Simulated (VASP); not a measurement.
# LiH4IO2 (P-1) in VASP: electric field gradients with PBE

Aim: the electric field gradients of LiH4IO2 with PBE.

Program: VASP 6.6.1. These are calculated values, not measurements. Logs are shortened: lines on timing, memory, paths and dates and some standing lists are left out, and cuts for length are marked.

## 1. The cell of the first run

The typed cell holds 16 atoms: a = 5.454 Å, b = 6.842 Å, c = 6.970 Å, α = 61.90°, β = 80.72°, γ = 67.02°.

## 2. Electric field gradients, PBE, non-collinear spin, zero start, spin-orbit coupling

File INCAR:

```
SYSTEM = LiH4IO2
PREC = Accurate
ENCUT = 650
EDIFF = 1E-8
ISMEAR = -1
SIGMA = 0.02
LREAL = .False.
LASPH = .True.
NELM = 200
ALGO = Normal
ISIF = 2
LWAVE = .False.
LCHARG = .False.
MAGMOM = 0 0 0 0 0 0 0 0 0 0 0 0 0 0 0 0 0 0 0 0 0 0 0 0 0 0 0 0 0 0 0 0 0 0 0 0 0 0 0 0 0 0 0 0 0 0 0 0
LORBIT = 11
LSORBIT = .True.
GGA_COMPAT = .False.
LORBMOM = .True.
GGA = PE
LEFG = .True.
NBANDS = 78
KPAR = 4
```

File KPOINTS:

```
regular mesh
0
Gamma
  5 4 4
  0 0 0
```

File POSCAR:

```
LiH4IO2
1.0
    5.4540000000      0.0000000000      0.0000000000
    2.6711800000      6.2990300000      0.0000000000
    1.1239800000      3.0893000000      6.1460400000
Li H I O
2 8 2 4
Direct
    0.2961326937      0.4073894608      0.4840455943
    0.7038673063      0.5926105392      0.5159544057
    0.9426088366      0.7448111822      0.1554532348
    0.0573911634      0.2551888178      0.8445467652
    0.0202446840      0.8497195366      0.2827221049
    0.9797553160      0.1502804634      0.7172778951
    0.5898078884      0.6036713453      0.1579102240
    0.4101921116      0.3963286547      0.8420897760
    0.7728118757      0.3469714844      0.3009348406
    0.2271881243      0.6530285156      0.6990651594
    0.2486146495      0.1320219794      0.2199591400
    0.7513853505      0.8679780206      0.7800408600
    0.9869578588      0.7090590492      0.3032315459
    0.0130421412      0.2909409508      0.6967684541
    0.6133643089      0.4771384797      0.3087924716
    0.3866356911      0.5228615203      0.6912075284
```

Potentials or basis: VASP PAW PBE potentials, release 64 (Li_sv, H, I, O).

Launch:

```console
cat potpaw_PBE.64/Li_sv/POTCAR potpaw_PBE.64/H/POTCAR potpaw_PBE.64/I/POTCAR potpaw_PBE.64/O/POTCAR > POTCAR
mpirun -np 4 vasp_ncl > vasp.out
```

OUTCAR:

```text
SYSTEM = LiH4IO2
   PREC = Accurate
   ENCUT = 650
   EDIFF = 1E-8
   ISMEAR = -1
   LREAL = .False.
   LASPH = .True.
   NELM = 200
   ISIF = 2
   LORBIT = 11
   LSORBIT = .True.
   GGA = PE

 ion  position               nearest neighbor table
   1  0.296  0.407  0.484-  15 2.03  13 2.05  14 2.08  16 2.14
   2  0.704  0.593  0.516-  16 2.03  14 2.05  13 2.08  15 2.14
   3  0.943  0.745  0.155-  13 0.99
   4  0.057  0.255  0.845-  14 0.99
   5  0.020  0.850  0.283-  13 0.99
   6  0.980  0.150  0.717-  14 0.99
   7  0.590  0.604  0.158-  15 0.99
   8  0.410  0.396  0.842-  16 0.99
   9  0.773  0.347  0.301-  15 0.99
  10  0.227  0.653  0.699-  16 0.99
  11  0.249  0.132  0.220-
  12  0.751  0.868  0.780-
  13  0.987  0.709  0.303-   3 0.99   5 0.99   1 2.05   2 2.08
  14  0.013  0.291  0.697-   4 0.99   6 0.99   2 2.05   1 2.08
  15  0.613  0.477  0.309-   7 0.99   9 0.99   1 2.03   2 2.14
  16  0.387  0.523  0.691-   8 0.99  10 0.99   2 2.03   1 2.14

  LATTYP: Found a triclinic cell.
 ALAT       =    13.2855952345
 B/A-ratio  =     0.5183323360
 C/A-ratio  =     0.9258112268
 COS(alpha) =     0.0049485697
 COS(beta)  =     0.4738157553
 COS(gamma) =     0.8627360784

  Lattice vectors:

 A1 = (   7.1128400000,  -9.3883300000,  -6.1460400000)
 A2 = (   2.7828200000,  -6.2990300000,   0.0000000000)
 A3 = (   0.4232200000,   0.1204300000, -12.2920800000)

Analysis of symmetry for initial positions (statically):
=====================================================================
 Subroutine PRICEL returns:
 Original cell was already a primitive cell.

 Routine SETGRP: Setting up the symmetry group for a
 triclinic supercell.

 Subroutine GETGRP returns: Found  2 space group operations
 (whereof  2 operations were pure point group operations)
 out of a pool of  2 trial point group operations.

The static configuration has the point symmetry S_2 .

Analysis of symmetry for dynamics (positions and initial velocities):
=====================================================================
 Subroutine PRICEL returns:
 Original cell was already a primitive cell.

 Routine SETGRP: Setting up the symmetry group for a
 triclinic supercell.

 Subroutine GETGRP returns: Found  2 space group operations
 (whereof  2 operations were pure point group operations)
 out of a pool of  2 trial point group operations.

The dynamic configuration has the point symmetry S_2 .

Analysis of structural, dynamic, and magnetic symmetry:
=====================================================================
 Subroutine PRICEL returns:
 Original cell was already a primitive cell.

 Routine SETGRP: Setting up the symmetry group for a
 triclinic supercell.

 Subroutine GETGRP returns: Found  2 space group operations
 (whereof  2 operations were pure point group operations)
 out of a pool of  2 trial point group operations.

The overall configuration has the point symmetry S_2 .

 Subroutine INISYM returns: Found  2 space group operations
 (whereof  2 operations are pure point group operations),
 and found     1 'primitive' translations

----------------------------------------------------------------------------------------

                                     Primitive cell

  volume of cell :     211.1466

  direct lattice vectors                    reciprocal lattice vectors
     5.454000000  0.000000000  0.000000000     0.183351669 -0.077752497  0.005551083
     2.671180000  6.299030000  0.000000000     0.000000000  0.158754602 -0.079797820
     1.123980000  3.089300000  6.146040000     0.000000000  0.000000000  0.162706393

  length of vectors
     5.454000000  6.842001281  6.970000948     0.199233781  0.177681501  0.162706393

  position of ions in fractional coordinates (direct lattice)
     0.296132694  0.407389461  0.484045594
     0.703867306  0.592610539  0.515954406
     0.942608837  0.744811182  0.155453235
     0.057391163  0.255188818  0.844546765
     0.020244684  0.849719537  0.282722105
     0.979755316  0.150280463  0.717277895
[... 8 lines left out ...]
     0.613364309  0.477138480  0.308792472
     0.386635691  0.522861520  0.691207528

  ion indices of the primitive-cell ions
   primitive index   ion index
                 1           1
                 2           2
                 3           3
                 4           4
                 5           5
                 6           6
[... 8 lines left out ...]
                15          15
                16          16

----------------------------------------------------------------------------------------

 KPOINTS: regular mesh

Automatic generation of k-mesh.
[... 1777 lines left out ...]

  FREE ENERGIE OF THE ION-ELECTRON SYSTEM (eV)
  ---------------------------------------------------
  free  energy   TOTEN  =       -71.9450075271 eV

  energy  without entropy=      -71.9450075271  energy(sigma->0) =      -71.94500753

 Electric field gradients (V/A^2)
---------------------------------------------------------------------
 ion       V_xx      V_yy      V_zz      V_xy      V_xz      V_yz
---------------------------------------------------------------------
   1      -0.524     0.794    -0.270     0.069     0.557     0.048
   2      -0.524     0.794    -0.270     0.069     0.557     0.048
   3     -12.953   -13.759    26.711     6.188    15.426    11.406
   4     -12.953   -13.759    26.711     6.188    15.426    11.406
   5      -3.703    18.545   -14.842    24.576    -2.269    -4.882
   6      -3.703    18.545   -14.842    24.576    -2.269    -4.882
[... 8 lines left out ...]
  15     -85.421    38.243    47.178   -87.265    -7.904   -61.467
  16     -85.421    38.243    47.178   -87.265    -7.904   -61.467
---------------------------------------------------------------------

 Electric field gradients after diagonalization (V/A^2)
 (convention: |V_zz| > |V_xx| > |V_yy|)
----------------------------------------------------------------------
 ion       V_xx      V_yy      V_zz     asymmetry (V_yy - V_xx)/ V_zz
----------------------------------------------------------------------
   1       0.804     0.164    -0.968       0.661
   2       0.804     0.164    -0.968       0.661
   3     -19.833   -15.513    35.345       0.122
   4     -19.833   -15.513    35.345       0.122
   5     -19.682   -15.286    34.969       0.126
   6     -19.682   -15.286    34.969       0.126
[... 8 lines left out ...]
  15     121.050    16.666  -137.716       0.758
  16     121.050    16.666  -137.716       0.758
----------------------------------------------------------------------

           NMR quadrupolar parameters

 Cq : quadrupolar parameter    Cq=e*Q*V_zz/h
 eta: asymmetry parameters     (V_yy - V_xx)/ V_zz
 Q  : nuclear electric quadrupole moment in mb (millibarn)
----------------------------------------------------------------------
 ion       Cq(MHz)       eta       Q (mb)
----------------------------------------------------------------------
   1      -0.002       0.661       1.000
   2      -0.002       0.661       1.000
   3       0.085       0.122       1.000
   4       0.085       0.122       1.000
   5       0.085       0.126       1.000
   6       0.085       0.126       1.000
[... 8 lines left out ...]
  15      -0.333       0.758       1.000
  16      -0.333       0.758       1.000
----------------------------------------------------------------------

 orbital moment (x)

 # of ion     p       d       tot
 ----------------------------------------
  1        -0.000   0.000  -0.000
  2        -0.000   0.000  -0.000
  3        -0.000   0.000  -0.000
  4        -0.000   0.000  -0.000
  5        -0.000   0.000  -0.000
  6        -0.000   0.000  -0.000
[... 8 lines left out ...]
 15        -0.000   0.000  -0.000
 16        -0.000   0.000  -0.000
 ----------------------------------------
           -0.000  -0.000  -0.000

 orbital moment (y)

 # of ion     p       d       tot
 ----------------------------------------
  1        -0.000   0.000  -0.000
  2        -0.000   0.000  -0.000
  3         0.000   0.000   0.000
  4         0.000   0.000   0.000
  5        -0.000   0.000  -0.000
  6        -0.000   0.000  -0.000
[... 8 lines left out ...]
 15        -0.000   0.000  -0.000
 16        -0.000   0.000  -0.000
 ----------------------------------------
           -0.000   0.000  -0.000

 orbital moment (z)

 # of ion     p       d       tot
 ----------------------------------------
  1        -0.000   0.000  -0.000
  2        -0.000   0.000  -0.000
  3        -0.000   0.000  -0.000
  4        -0.000   0.000  -0.000
  5        -0.000   0.000  -0.000
  6        -0.000   0.000  -0.000
[... 8 lines left out ...]
 15         0.000   0.000   0.000
 16         0.000   0.000   0.000
 ----------------------------------------
            0.000  -0.000   0.000

 Spin-Orbit-Coupling matrix elements

 Ion:    1  E_soc:     -0.0000001
 l=   1
     0.0000000    -0.0000000    -0.0000000
    -0.0000000     0.0000000    -0.0000000
    -0.0000000    -0.0000000     0.0000000
 l=   2
     0.0000000     0.0000000     0.0000000     0.0000000     0.0000000
     0.0000000     0.0000000     0.0000000     0.0000000     0.0000000
     0.0000000     0.0000000     0.0000000     0.0000000     0.0000000
     0.0000000     0.0000000     0.0000000     0.0000000     0.0000000
     0.0000000     0.0000000     0.0000000     0.0000000     0.0000000
 l=   3
     0.0000000     0.0000000     0.0000000     0.0000000     0.0000000     0.0000000     0.0000000
     0.0000000     0.0000000     0.0000000     0.0000000     0.0000000     0.0000000     0.0000000
     0.0000000     0.0000000     0.0000000     0.0000000     0.0000000     0.0000000     0.0000000
     0.0000000     0.0000000     0.0000000     0.0000000     0.0000000     0.0000000     0.0000000
[... 289 lines left out ...]
 l=   2
     0.0000000     0.0000000     0.0000000     0.0000000     0.0000000
     0.0000000     0.0000000     0.0000000     0.0000000     0.0000000
     0.0000000     0.0000000     0.0000000     0.0000000     0.0000000
     0.0000000     0.0000000     0.0000000     0.0000000     0.0000000
     0.0000000     0.0000000     0.0000000     0.0000000     0.0000000
 l=   3
     0.0000000     0.0000000     0.0000000     0.0000000     0.0000000     0.0000000     0.0000000
     0.0000000     0.0000000     0.0000000     0.0000000     0.0000000     0.0000000     0.0000000
     0.0000000     0.0000000     0.0000000     0.0000000     0.0000000     0.0000000     0.0000000
     0.0000000     0.0000000     0.0000000     0.0000000     0.0000000     0.0000000     0.0000000
     0.0000000     0.0000000     0.0000000     0.0000000     0.0000000     0.0000000     0.0000000
     0.0000000     0.0000000     0.0000000     0.0000000     0.0000000     0.0000000     0.0000000
     0.0000000     0.0000000     0.0000000     0.0000000     0.0000000     0.0000000     0.0000000

 total charge

# of ion       s       p       d       tot
------------------------------------------
    1        2.012   0.039   0.000   2.052
    2        2.012   0.039   0.000   2.052
    3        0.590   0.121   0.000   0.711
    4        0.590   0.121   0.000   0.711
    5        0.589   0.121   0.000   0.710
    6        0.589   0.121   0.000   0.710
[... 8 lines left out ...]
   15        1.554   3.657   0.000   5.210
   16        1.554   3.657   0.000   5.210
--------------------------------------------------
tot         17.959  21.351   0.008  39.318

 magnetization (x)

# of ion       s       p       d       tot
------------------------------------------
    1        0.000   0.000   0.000   0.000
    2        0.000   0.000   0.000   0.000
    3       -0.000  -0.000   0.000  -0.000
    4       -0.000  -0.000   0.000  -0.000
    5       -0.000  -0.000   0.000  -0.000
    6       -0.000  -0.000   0.000  -0.000
[... 8 lines left out ...]
   15        0.000  -0.000   0.000  -0.000
   16        0.000  -0.000   0.000  -0.000
--------------------------------------------------
tot          0.000   0.000  -0.000   0.000

 magnetization (y)

# of ion       s       p       d       tot
------------------------------------------
    1       -0.000   0.000   0.000  -0.000
    2       -0.000   0.000   0.000  -0.000
    3        0.000  -0.000   0.000   0.000
    4        0.000  -0.000   0.000   0.000
    5        0.000  -0.000   0.000   0.000
    6        0.000  -0.000   0.000   0.000
[... 8 lines left out ...]
   15       -0.000   0.000   0.000  -0.000
   16       -0.000   0.000   0.000  -0.000
--------------------------------------------------
tot         -0.000  -0.000  -0.000  -0.000

 magnetization (z)

# of ion       s       p       d       tot
------------------------------------------
    1       -0.000   0.000   0.000  -0.000
    2       -0.000   0.000   0.000  -0.000
    3       -0.000  -0.000   0.000  -0.000
    4       -0.000  -0.000   0.000  -0.000
    5        0.000   0.000   0.000   0.000
    6        0.000   0.000   0.000   0.000
[... 8 lines left out ...]
   15        0.000   0.000   0.000   0.000
   16        0.000   0.000   0.000   0.000
--------------------------------------------------
tot         -0.000  -0.000  -0.000  -0.000
```

It took 19 min on 4 MPI ranks of Intel Xeon Platinum 8488C (Sapphire Rapids), shared host; peak memory 2 GiB.

Results:

```
Free energy                                           : -71.9450 eV
Pressure                                              : 0.5 GPa
Largest force                                         : 0.100 eV/Å
Net moment                                            : 0.00 μB per cell
Largest electric field gradient by atom               : Li -1.0; H +35.3, +35.0, +36.4 (each value once); I -53.5; O -137.0, -137.7 (each value once) V/Å²
Valence electrons inside the program's atomic spheres : Li 2.05; H 0.71; I 4.34; O 5.21
```

Forces in eV/Å, atoms in the order of the input:
```
Li  -0.011  0.024  0.011
Li   0.011 -0.024 -0.011
H   -0.043 -0.040 -0.068
H    0.043  0.040  0.068
H    0.052  0.068  0.019
H   -0.052 -0.068 -0.019
H   -0.012  0.060 -0.080
H    0.012 -0.060  0.080
H    0.043 -0.075  0.021
H   -0.043  0.075 -0.021
I   -0.009  0.001 -0.013
I    0.009 -0.001  0.013
O   -0.015 -0.028  0.046
O    0.015  0.028 -0.046
O   -0.030  0.024  0.064
O    0.030 -0.024 -0.064
```

Stress tensor (GPa, compression positive):
```
 0.17 -0.06  0.07
-0.06  0.85 -0.15
 0.07 -0.15  0.36
```

Moments on the atoms (μB; x, y, z):
```
Li  0.00 0.00 0.00
Li  0.00 0.00 0.00
H   0.00 0.00 0.00
H   0.00 0.00 0.00
H   0.00 0.00 0.00
H   0.00 0.00 0.00
H   0.00 0.00 0.00
H   0.00 0.00 0.00
H   0.00 0.00 0.00
H   0.00 0.00 0.00
I   0.00 0.00 0.00
I   0.00 0.00 0.00
O   0.00 0.00 0.00
O   0.00 0.00 0.00
O   0.00 0.00 0.00
O   0.00 0.00 0.00
```

Electric field gradients, principal values (V/Å²):
```tsv
atom	least	middle	greatest (by size)
1 Li	0.164	0.804	-0.968
2 Li	0.164	0.804	-0.968
3 H	-15.513	-19.833	35.345
4 H	-15.513	-19.833	35.345
5 H	-15.286	-19.682	34.969
6 H	-15.286	-19.682	34.969
7 H	-16.259	-20.163	36.422
8 H	-16.259	-20.163	36.422
9 H	-15.430	-19.590	35.020
10 H	-15.430	-19.590	35.020
11 I	8.051	45.424	-53.475
12 I	8.051	45.424	-53.475
13 O	16.155	120.848	-137.003
14 O	16.155	120.848	-137.003
15 O	16.666	121.050	-137.716
16 O	16.666	121.050	-137.716
```

Caveat: without QUAD_EFG the Cq values of the log hold for a quadrupole moment of 1 mb, not for the nuclei.
